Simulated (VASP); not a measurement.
# TiCO3 (R-3c) in VASP: further runs, part 2 of 2

VASP 6.6.1. The steps go on from the part before.

### Step 3. Relaxation of cell and atoms, LDA

This run uses another cell than the first one, of 7.15 Å³/atom.

Contents of INCAR:

```
SYSTEM = TiCO3
PREC = Accurate
ENCUT = 600
EDIFF = 1E-6
ISMEAR = -1
SIGMA = 0.05
LREAL = .False.
LASPH = .True.
NELM = 60
ALGO = Normal
ISIF = 3
LWAVE = .False.
LCHARG = .False.
GGA = CA
IBRION = 2
NSW = 60
EDIFFG = -0.03
```

Contents of KPOINTS:

```
regular mesh
0
Gamma
  6 6 6
  0 0 0
```

Contents of POSCAR:

```
TiCO3
1.0
    4.4128399300      0.0000000000      0.0000000000
   -2.2064194700      3.8216321500      0.0000000000
    0.0000000000     -2.5477517900      4.2408899500
Ti C O
2 2 6
Direct
    0.0000000000      0.0000000000      0.0000000000
    0.5000000000      0.0000000000      0.5000000000
    0.2500000000      0.5000000000      0.7500000000
    0.7500000000      0.5000000000      0.2500000000
    0.5387000000      0.5000000000      0.7500000000
    0.2500000000      0.7887000000      0.7500000000
    0.9613000000      0.2113000000      0.7500000000
    0.4613000000      0.5000000000      0.2500000000
    0.7500000000      0.2113000000      0.2500000000
    0.0387000000      0.7887000000      0.2500000000
```

Potentials or basis: VASP PAW LDA potentials, release 64 (Ti_sv, C, O).

Run with:

```bash
cat potpaw_LDA.64/Ti_sv/POTCAR potpaw_LDA.64/C/POTCAR potpaw_LDA.64/O/POTCAR > POTCAR
mpirun -np 1 vasp_std > vasp.out
```

OUTCAR:

```text
SYSTEM = TiCO3
   PREC = Accurate
   ENCUT = 600
   EDIFF = 1E-6
   ISMEAR = -1
   LREAL = .False.
   LASPH = .True.
   NELM = 60
   ISIF = 3
   GGA = CA
   IBRION = 2
   NSW = 60
   EDIFFG = -0.03

 ion  position               nearest neighbor table
   1  0.000  0.000  0.000-   7 1.90  10 1.90   9 1.90   6 1.90   8 1.90   5 1.90
   2  0.500  0.000  0.500-   6 1.90   9 1.90   7 1.90  10 1.90   5 1.90   8 1.90
   3  0.250  0.500  0.750-   5 1.27   6 1.27   7 1.27
   4  0.750  0.500  0.250-   8 1.27   9 1.27  10 1.27
   5  0.539  0.500  0.750-   3 1.27   2 1.90   1 1.90
   6  0.250  0.789  0.750-   3 1.27   2 1.90   1 1.90
   7  0.961  0.211  0.750-   3 1.27   1 1.90   2 1.90
   8  0.461  0.500  0.250-   4 1.27   2 1.90   1 1.90
   9  0.750  0.211  0.250-   4 1.27   2 1.90   1 1.90
  10  0.039  0.789  0.250-   4 1.27   1 1.90   2 1.90

  LATTYP: Found a trigonal (rhomboedric) cell.
 ALAT       =     4.9473413821
 COS(alpha) =     0.6022020405

  Lattice vectors:

 A1 = (   0.0000000000,  -2.5477517900,   4.2408899500)
 A2 = (   2.2064204600,   1.2738803600,   4.2408899500)
 A3 = (  -2.2064194700,   1.2738803600,   4.2408899500)

Analysis of symmetry for initial positions (statically):
=====================================================================
 Subroutine PRICEL returns:
 Original cell was already a primitive cell.

 Routine SETGRP: Setting up the symmetry group for a
 trigonal (rhombohedral) supercell.

 Subroutine GETGRP returns: Found 12 space group operations
 (whereof  6 operations were pure point group operations)
 out of a pool of 12 trial point group operations.

The static configuration has the point symmetry S_6 .
 The point group associated with its full space group is D_3d.

Analysis of symmetry for dynamics (positions and initial velocities):
=====================================================================
 Subroutine PRICEL returns:
 Original cell was already a primitive cell.

 Routine SETGRP: Setting up the symmetry group for a
 trigonal (rhombohedral) supercell.

 Subroutine GETGRP returns: Found 12 space group operations
 (whereof  6 operations were pure point group operations)
 out of a pool of 12 trial point group operations.

The dynamic configuration has the point symmetry S_6 .
[... 135 lines left out ...]
     AMIX     =   0.40;   BMIX     =  1.00
     AMIX_MAG =   1.60;   BMIX_MAG =  1.00
  volume/ion in A,a.u.               =       7.15        48.26
  Fermi-wavevector in a.u.,A,eV,Ry     =   1.609792  3.042066 35.258552  2.591430
  Thomas-Fermi vector in A             =   2.705445
   LORBIT       =      0    0 simple, 1 ext, 2 COOP (PROOUT), +10 PAW based schemes
   GGA     = CA    functional components
   LHFCALC =     F    Hartree Fock is set to
   AEXX    =    0.0000 exact exchange contribution
   IVDW    =     0    specifies the selected vdW correction
   LEPSILON=     F    determine dielectric tensor
   LRPA    =     F    only Hartree local field effects (RPA)
 conjugate gradient relaxation of ions
 non-spin polarized calculation
  energy-cutoff  :      600.00
  volume of cell :       71.52
 maximum number of plane-waves:      2399
   NGX = 17   NGY = 17   NGZ = 19

--------------------------------------- Ionic step        1  -------------------------------------------

 number of electron      67.9999996 magnetization

 Free energy of the ion-electron system (eV)
  ---------------------------------------------------
  ext. energy  EPLUGINS =         0.00000000
  ---------------------------------------------------
  free energy    TOTEN  =       -85.84789674 eV

  energy without entropy =      -85.80315479  energy(sigma->0) =      -85.82552576

 E-fermi :  11.4381     XC(G=0): -13.4662

 val. band max:       11.4267037263   @ k =   0.3333   0.3333   0.0000
 cond. band min:      11.4629147564   @ k =   0.3333   0.0000   0.1667
 fundamental gap:      0.0362110301
 Fermi energy:        11.4381218702

 k-point     1 :       0.0000    0.0000    0.0000
  band No.  band energies     occupation
      1     -45.7825      2.00000
      2     -45.7356      2.00000
      3     -23.0046      2.00000
      4     -22.8165      2.00000
      5     -22.8165      2.00000
      6     -22.6468      2.00000
[... 1148 lines left out ...]
  FREE ENERGIE OF THE ION-ELECTRON SYSTEM (eV)
  ---------------------------------------------------
  free  energy   TOTEN  =       -88.1038230602 eV

  energy  without entropy=      -88.0488058154  energy(sigma->0) =      -88.07631444

[... ionic steps 4 to 7 ...]

--------------------------------------- Ionic step        8  -------------------------------------------

 number of electron      67.9999999 magnetization

------------------------ aborting loop because EDIFF is reached ----------------------------------------
[... 83 lines left out ...]
--------------------------------------- Ionic step       10  -------------------------------------------

 number of electron      67.9999999 magnetization

 Free energy of the ion-electron system (eV)
  ---------------------------------------------------
  ext. energy  EPLUGINS =         0.00000000
  ---------------------------------------------------
  free energy    TOTEN  =       -88.65339541 eV

  energy without entropy =      -88.59486466  energy(sigma->0) =      -88.62413004

 E-fermi :   8.6158     XC(G=0): -12.3031

 val. band max:        8.6140660212   @ k =   0.3333   0.1667   0.1667
 cond. band min:       8.6538811065   @ k =   0.3333   0.0000   0.3333
 fundamental gap:      0.0398150853
 Fermi energy:         8.6157676078

 k-point     1 :       0.0000    0.0000    0.0000
  band No.  band energies     occupation
      1     -48.7387      2.00000
      2     -48.7233      2.00000
      3     -25.6436      2.00000
      4     -25.5139      2.00000
      5     -25.4883      2.00000
      6     -25.4883      2.00000
[... 1060 lines left out ...]
  FREE ENERGIE OF THE ION-ELECTRON SYSTEM (eV)
  ---------------------------------------------------
  free  energy   TOTEN  =       -88.6533954104 eV

  energy  without entropy=      -88.5948646629  energy(sigma->0) =      -88.62413004

 reached required accuracy - stopping structural energy minimisation
```

OSZICAR:

```text
N       E                     dE             d eps       ncg     rms          rms(c)
DAV:   1     0.101269677254E+04    0.10127E+04   -0.38984E+04  2560   0.223E+03
DAV:   2     0.616090803349E+02   -0.95109E+03   -0.91745E+03  2800   0.635E+02
DAV:   3    -0.876539657927E+02   -0.14926E+03   -0.14721E+03  3608   0.231E+02
[... 128 lines left out ...]
DAV:   4    -0.886533638347E+02    0.24802E-03   -0.21741E-03  3904   0.288E-01    0.321E-02
DAV:   5    -0.886533778740E+02   -0.14039E-04   -0.18800E-04  3880   0.704E-02    0.255E-02
DAV:   6    -0.886533900229E+02   -0.12149E-04   -0.19078E-05  4048   0.234E-02    0.142E-02
DAV:   7    -0.886533952537E+02   -0.52308E-05   -0.16288E-05  3880   0.219E-02    0.252E-03
DAV:   8    -0.886533954104E+02   -0.15671E-06   -0.78642E-07  1512   0.579E-03
  10 F= -.88653395E+02 E0= -.88624130E+02  d E =-.403970E-03
```

Wall time 16 min (1 thread of Intel Xeon Platinum 8259CL at 2.50GHz (Skylake/Cascade Lake), shared host); peak memory 0.25 GiB.

What came out:

* Free energy: -88.6534 eV
* Relaxed volume: 8.79 Å³/atom
* Relaxed cell: a = 4.734 Å, b = 4.734 Å, c = 5.290 Å, α = 116.58°, β = 90.00°, γ = 120.00°
* Space group after relaxing (to 0.1 Å): R-3c (No. 167)
* Energy gained by relaxing: 280.5 meV/atom
* Ionic steps: 10
* Pressure after relaxing: 0.0 GPa
* Largest force after relaxing: 0.026 eV/Å
* Band gap on the k mesh: zero (bands 34 and 35 overlap by 0.27 eV)

Forces in eV/Å, atoms in the order of the input:
```
Ti   0.000  0.000  0.000
Ti   0.000  0.000  0.000
C    0.000  0.000  0.000
C    0.000  0.000  0.000
O    0.026  0.000  0.000
O   -0.013  0.022  0.000
O   -0.013 -0.022  0.000
O   -0.026  0.000  0.000
O    0.013 -0.022  0.000
O    0.013  0.022  0.000
```

The path:
```tsv
step	energy change (eV)	largest force (eV/Å)	pressure (GPa)	volume (Å³)
1	0.0000	0.5173	68.52	71.52
2	2.4744	3.9134	-42.97	107.97
3	-2.2559	2.4567	-0.76	84.26
4	-2.2681	2.3389	2.08	83.45
5	-2.6775	1.4625	3.30	89.20
6	-2.8034	0.0916	1.35	87.34
7	-2.8033	0.0367	1.31	87.26
8	-2.8036	0.1354	-1.15	88.08
9	-2.8051	0.0538	0.00	87.69
10	-2.8055	0.0255	-0.04	87.89
```

Final structure:
```
CELL_PARAMETERS angstrom
4.73358 0.00000 0.00000
-2.36679 4.09941 0.00000
0.00000 -2.73293 4.52915
ATOMIC_POSITIONS crystal
Ti 0.00000 0.00000 0.00000
Ti 0.50000 0.00000 0.50000
C 0.25000 0.50000 0.75000
C 0.75000 0.50000 0.25000
O 0.52718 0.50000 0.75000
O 0.25000 0.77718 0.75000
O 0.97282 0.22282 0.75000
O 0.47282 0.50000 0.25000
O 0.75000 0.22282 0.25000
O 0.02718 0.77718 0.25000
```

Caveat: the volume moved by over 15 % at a fixed basis, so the end points are rough; semilocal functionals often make such compounds metallic where correlation or magnetic order opens a gap, which also shifts bond lengths.

The gap in the log of VASP goes by the Fermi energy; the results here count the filled bands.